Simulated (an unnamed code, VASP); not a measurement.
# Two plane-wave programs on GaN

File INCAR:

```
PREC = Accurate
ENCUT = 520
EDIFF = 1E-6
ISMEAR = 0
SIGMA = 0.05
LREAL = F
LASPH = T
NELM = 60
ALGO = Normal
ISIF = 2
LWAVE = F
LCHARG = F
GGA = PE
NBANDS = 66
```

KPOINTS

```
regular mesh
0
Gamma
  13 13 3
```

POSCAR

```
GaN
1.0
    2.1341311777     -2.1341311777      0.0000000000
    2.1341311777      0.0000000000     -2.1341311777
    8.3633196298      8.3633196298      8.3633196298
Ga N
6 6
Direct
    1.0000000000      0.0000000000      0.3827662828
    0.3333333333      0.3333333333      0.2126479349
    0.6666666667      0.6666666667      0.5528846307
    1.0000000000      1.0000000000      0.8931213265
    0.3333333333      0.3333333333      0.7230029786
    0.6666666667      0.6666666667      0.0425295870
    0.6666666667      0.6666666667      0.2977071088
    0.0000000000      0.0000000000      0.1275887609
    0.3333333333      0.3333333333      0.4678254567
    0.6666666667      0.6666666667      0.8080621526
    1.0000000000      1.0000000000      0.6379438046
    0.3333333333      0.3333333333      0.9781805005
```

Input for the unnamed code:

```yaml
crystal:
  lattice:
    - [2.1341311777, -2.1341311777, 0.0]
    - [2.1341311777, 0.0, -2.1341311777]
    - [8.3633196298, 8.3633196298, 8.3633196298]
  atoms:
    - { symbol: Ga, position: [1.0, 0.0, 0.3827662828] }
    - { symbol: Ga, position: [0.3333333333, 0.3333333333, 0.2126479349] }
    - { symbol: Ga, position: [0.6666666667, 0.6666666667, 0.5528846307] }
    - { symbol: Ga, position: [1.0, 1.0, 0.8931213265] }
    - { symbol: Ga, position: [0.3333333333, 0.3333333333, 0.7230029786] }
    - { symbol: Ga, position: [0.6666666667, 0.6666666667, 0.042529587] }
    - { symbol: "N", position: [0.6666666667, 0.6666666667, 0.2977071088] }
    - { symbol: "N", position: [0.0, 0.0, 0.1275887609] }
    - { symbol: "N", position: [0.3333333333, 0.3333333333, 0.4678254567] }
    - { symbol: "N", position: [0.6666666667, 0.6666666667, 0.8080621526] }
    - { symbol: "N", position: [1.0, 1.0, 0.6379438046] }
    - { symbol: "N", position: [0.3333333333, 0.3333333333, 0.9781805005] }
basis:
  ecutwfc: 420
kpoints:
  mp_grid: { grid: [13, 13, 3] }
hamiltonian:
  xc: pbe
scf:
  occupations: { method: gaussian, width: 0.05 }
output:
  forces: true
  stress: true
  eigenvalues: true
```

Alike in both runs: task single point; functional PBE; k mesh 13 × 13 × 3; occupations gaussian, width 0.05 eV; no spin polarisation.

|  | VASP | unnamed code |
| --- | --- | --- |
| version | VASP 6.6.1 | unnamed code |
| potentials or method | VASP PAW PBE potentials, release 64 (Ga_d, N), cutoff 520 eV | scalar-relativistic, plane waves, PAW |
| valence electrons in the cell | 108 | 108 |

|  | VASP | unnamed code | unnamed code less VASP |
| --- | --- | --- | --- |
| gap on the k mesh at the Fermi level (eV) | 0.23 | 0.25 | +0.019 |
| least direct gap on the mesh (eV) | 0.49 | 0.51 | +0.016 |
| pressure (GPa) | 6.8 | 6.0 | -0.83 |
| traceless stress, the component that is largest in VASP (GPa) | 2.19 | 2.20 | +0.006 |
| rms of the force components (eV/Å) | 0.911 | 0.907 | -0.0040 |

Atom by atom the forces differ by 0.006 eV/Å (rms over components). With one functional, cell and mesh, what is left measures potentials, basis and numerics.

Time and hardware:

|  | unnamed code | VASP |
| --- | --- | --- |
| wall time | 21 s | not given |
| run on | 2 threads | 1 core |
| processor | Arm Neoverse V1 | Intel Xeon 6975P-C (Granite Rapids) |
| launch command | `dft run input.yaml --threads 2 --pin off --max-ram 5120MiB --backend cpu --events-out ev --progress --plain --runs-dir out` | `mpirun -np 1 vasp_std > vasp.out` |

Each time is that of a single run on a host shared with other jobs, which can slow it. A run may also have computed things that aren't shown. The unnamed code was a development build. These times show the scale of the cost.
